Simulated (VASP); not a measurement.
# GaMo (P-43m) in VASP: single point with PBE

Aim: the single point of GaMo with PBE.

Everything below comes from runs of VASP 6.6.1. Logs are shortened: lines on timing, memory, paths and dates and some standing lists are left out, and cuts for length are marked.

## 1. The cell of the first run

It takes space group P-43m (No. 215, cubic). The conventional cell has a = 5.268 Å, b = 5.268 Å, c = 5.268 Å, α = 90.00°, β = 90.00°, γ = 90.00°. Ga (site symmetry 3m) has 4 Mo at 2.58 to 2.94 Å and 3 Ga at 2.65 Å within 3.4 Å. Mo (site symmetry -43m) has 6 Mo at 2.63 Å and 4 Ga at 2.94 Å within 3.5 Å. Within 3.4 Å of Mo (site symmetry -42m) lie 4 Ga at 2.58 Å and 2 Mo at 2.63 Å.

The cell was generated, and may not be a known phase.

## 2. Single point, PBE

INCAR

```
PREC = Accurate
ENCUT = 520
EDIFF = 1E-6
ISMEAR = 0
SIGMA = 0.2
LREAL = False
LASPH = True
NELM = 100
ALGO = Fast
ISIF = 2
LWAVE = False
LCHARG = True
GGA = PE
LELF = True
LVHAR = True
NBANDS = 64
```

KPOINTS

```
Automatic mesh
0
Gamma
  3 3 3
```

POSCAR

```
GaMo
1.0
    5.2682550803      0.0000000000      0.0000000000
    0.0000000000      5.2682550803      0.0000000000
    0.0000000000      0.0000000000      5.2682550803
Ga Mo
4 4
Direct
    0.6779935709      0.6779935709      0.6779935709
    0.3220064291      0.3220064291      0.6779935709
    0.3220064291      0.6779935709      0.3220064291
    0.6779935709      0.3220064291      0.3220064291
    0.0000000000      0.0000000000      0.0000000000
    0.5000000000      0.0000000000      0.0000000000
    0.0000000000      0.5000000000      0.0000000000
    0.0000000000      0.0000000000      0.5000000000
```

Potentials or basis: VASP PAW PBE potentials, release 64 (Ga_d, Mo_sv).

Command:

```sh
> cat potpaw_PBE.64/Ga_d/POTCAR potpaw_PBE.64/Mo_sv/POTCAR > POTCAR
> mpirun -np 1 vasp_std > vasp.out
```

OUTCAR:

```text
PREC = Accurate
   ENCUT = 520
   EDIFF = 1E-6
   ISMEAR = 0
   LREAL = False
   LASPH = True
   NELM = 100
   ISIF = 2
   GGA = PE

 ion  position               nearest neighbor table
   1  0.678  0.678  0.678-   6 2.58   7 2.58   8 2.58   2 2.65   3 2.65   4 2.65   5 2.94
   2  0.322  0.322  0.678-   6 2.58   7 2.58   8 2.58   1 2.65   3 2.65   4 2.65   5 2.94
   3  0.322  0.678  0.322-   6 2.58   7 2.58   8 2.58   1 2.65   2 2.65   4 2.65   5 2.94
   4  0.678  0.322  0.322-   6 2.58   7 2.58   8 2.58   1 2.65   2 2.65   3 2.65   5 2.94
   5  0.000  0.000  0.000-   6 2.63   7 2.63   8 2.63   8 2.63   7 2.63   6 2.63   3 2.94   4 2.94
                             1 2.94   2 2.94
   6  0.500  0.000  0.000-   1 2.58   2 2.58   3 2.58   4 2.58   5 2.63   5 2.63
   7  0.000  0.500  0.000-   1 2.58   2 2.58   3 2.58   4 2.58   5 2.63   5 2.63
   8  0.000  0.000  0.500-   1 2.58   2 2.58   3 2.58   4 2.58   5 2.63   5 2.63

  LATTYP: Found a simple cubic cell.
 ALAT       =     5.2682550803

  Lattice vectors:

 A1 = (   5.2682550803,   0.0000000000,   0.0000000000)
 A2 = (   0.0000000000,   5.2682550803,   0.0000000000)
 A3 = (   0.0000000000,   0.0000000000,   5.2682550803)

Analysis of symmetry for initial positions (statically):
=====================================================================
 Subroutine PRICEL returns:
 Original cell was already a primitive cell.

 Routine SETGRP: Setting up the symmetry group for a
 simple cubic supercell.

 Subroutine GETGRP returns: Found 24 space group operations
 (whereof 24 operations were pure point group operations)
 out of a pool of 48 trial point group operations.

The static configuration has the point symmetry T_d .

Analysis of symmetry for dynamics (positions and initial velocities):
=====================================================================
 Subroutine PRICEL returns:
 Original cell was already a primitive cell.

 Routine SETGRP: Setting up the symmetry group for a
 simple cubic supercell.

 Subroutine GETGRP returns: Found 24 space group operations
 (whereof 24 operations were pure point group operations)
 out of a pool of 48 trial point group operations.

The dynamic configuration has the point symmetry T_d .

 Subroutine INISYM returns: Found 24 space group operations
 (whereof 24 operations are pure point group operations),
[... 90 lines left out ...]
   NSW    =      0    number of steps for IOM
   IBRION =     -1    ionic relax: 0-MD 1-quasi-New 2-CG
   NFREE  =      0    steps in history (QN), initial steepest desc. (CG)
   ISIF   =      2    stress and relaxation
   ISYM   =      2    0-nonsym 1-usesym 2-fastsym
   POTIM  = 0.5000    time-step for ionic-motion
   TEBEG  =    0.0;   TEEND  =   0.0 temperature during run
   PSTRESS=    0.0 pullay stress
   NELECT =     108.0000    total number of electrons
   NUPDOWN=      -1.0000    fix difference up-down
   EMIN   =  10.00;   EMAX   =-10.00  energy-range for DOS
   EFERMI =   0.00;   METHOD = LEGACY
   ISMEAR =     0;   SIGMA  =   0.20  broadening in eV -4-tet -1-fermi 0-gaus
   EFERMI_NEDOS =   21; number of points for ismear=-14 and -15
   IALGO  =     68    algorithm
   IMIX   =      4    mixing-type and parameters
     AMIX     =   0.40;   BMIX     =  1.00
     AMIX_MAG =   1.60;   BMIX_MAG =  1.00
  volume/ion in A,a.u.               =      18.28       123.34
  Fermi-wavevector in a.u.,A,eV,Ry     =   1.479844  2.796500 29.795922  2.189938
  Thomas-Fermi vector in A             =   2.593952
   LORBIT       =      0    0 simple, 1 ext, 2 COOP (PROOUT), +10 PAW based schemes
   GGA     = PE    functional components
   LHFCALC =     F    Hartree Fock is set to
   AEXX    =    0.0000 exact exchange contribution
   IVDW    =     0    specifies the selected vdW correction
   LEPSILON=     F    determine dielectric tensor
   LRPA    =     F    only Hartree local field effects (RPA)
 non-spin polarized calculation
 RMM-DIIS sequential band-by-band and
 Gauss-broadening in eV      SIGMA  =   0.20
  energy-cutoff  :      520.00
  volume of cell :      146.22
 maximum number of plane-waves:      3944
 NGX is ok and might be reduce to    40

 number of electron     108.0000012 magnetization

 Free energy of the ion-electron system (eV)
  ---------------------------------------------------
  ext. energy  EPLUGINS =         0.00000000
  ---------------------------------------------------
  free energy    TOTEN  =       -49.36114958 eV

  energy without entropy =      -49.19147289  energy(sigma->0) =      -49.27631123

 E-fermi :   7.7609     XC(G=0): -11.7002

 val. band max:        7.6514229224   @ k =   0.3333   0.3333   0.3333
 cond. band min:       7.8643984255   @ k =   0.3333   0.0000   0.0000
 fundamental gap:      0.2129755032
 Fermi energy:         7.7609257002

 k-point     1 :       0.0000    0.0000    0.0000
  band No.  band energies     occupation
      1     -53.3849      2.00000
      2     -52.9690      2.00000
      3     -52.9690      2.00000
      4     -52.9232      2.00000
      5     -27.9858      2.00000
      6     -27.9858      2.00000
[... 257 lines left out ...]
     63       9.8325      0.00000
     64      10.5483      0.00000

------------------------ aborting loop because EDIFF is reached ----------------------------------------

  FORCE on cell =-STRESS in cart. coord.  units (eV):
  Direction    XX          YY          ZZ          XY          YZ          ZX
  --------------------------------------------------------------------------------------
  -------------------------------------------------------------------------------------
  Total        0.1326249      0.1326249      0.1326249     -0.0000000      0.0000000     -0.0000000
  in kB        1.4532326      1.4532326      1.4532326     -0.0000000      0.0000000     -0.0000000
  external PRESSURE =       1.4532326 kB  Pullay stress =       0.0000000 kB

 VOLUME and BASIS-vectors are now :
 -----------------------------------------------------------------------------
  energy-cutoff  :      520.00
  volume of cell :      146.22
      direct lattice vectors                 reciprocal lattice vectors
     5.268255080  0.000000000  0.000000000     0.189816170  0.000000000  0.000000000
     0.000000000  5.268255080  0.000000000     0.000000000  0.189816170  0.000000000
     0.000000000  0.000000000  5.268255080     0.000000000  0.000000000  0.189816170

 POSITION                                       TOTAL-FORCE (eV/Angst)
 -----------------------------------------------------------------------------------
      3.57184      3.57184      3.57184        -0.077981     -0.077981     -0.077981
      1.69641      1.69641      3.57184         0.077981      0.077981     -0.077981
      1.69641      3.57184      1.69641         0.077981     -0.077981      0.077981
      3.57184      1.69641      1.69641        -0.077981      0.077981      0.077981
      0.00000      0.00000      0.00000         0.000000      0.000000     -0.000000
      2.63413      0.00000      0.00000         0.000000      0.000000     -0.000000
      0.00000      2.63413      0.00000        -0.000000      0.000000     -0.000000
      0.00000      0.00000      2.63413        -0.000000      0.000000     -0.000000
 -----------------------------------------------------------------------------------
    total drift:                               -0.000000     -0.000000     -0.000000

  FREE ENERGIE OF THE ION-ELECTRON SYSTEM (eV)
  ---------------------------------------------------
  free  energy   TOTEN  =       -49.3611495798 eV

  energy  without entropy=      -49.1914728885  energy(sigma->0) =      -49.27631123
```

Wall time 58 s (1 thread of Intel Xeon 6975P-C (Granite Rapids), shared host); peak memory 0.24 GiB.

What came out:

| Item | Value |
| --- | --- |
| Free energy | -49.3611 eV |
| Pressure | 0.1 GPa |
| Largest force | 0.135 eV/Å |
| Band gap on the k mesh | zero (bands 54 and 55 overlap by 0.85 eV) |

Forces in eV/Å, atoms in the order of the input:
```
Ga  -0.078 -0.078 -0.078
Ga   0.078  0.078 -0.078
Ga   0.078 -0.078  0.078
Ga  -0.078  0.078  0.078
Mo   0.000  0.000  0.000
Mo   0.000  0.000  0.000
Mo   0.000  0.000  0.000
Mo   0.000  0.000  0.000
```

Levels at points of the mesh, in eV from the Fermi level:
```tsv
k point	band 51	band 52	band 53	band 54	band 55	band 56
(0.00, 0.00, 0.00)	-1.48	-1.27	0.74	0.74	0.74	0.90
```

Caveat: the k points lie up to 0.40 Å⁻¹ apart, too coarse for converged energies and pressures of a metal.

The gap in the log of VASP goes by the Fermi energy; the results here count the filled bands.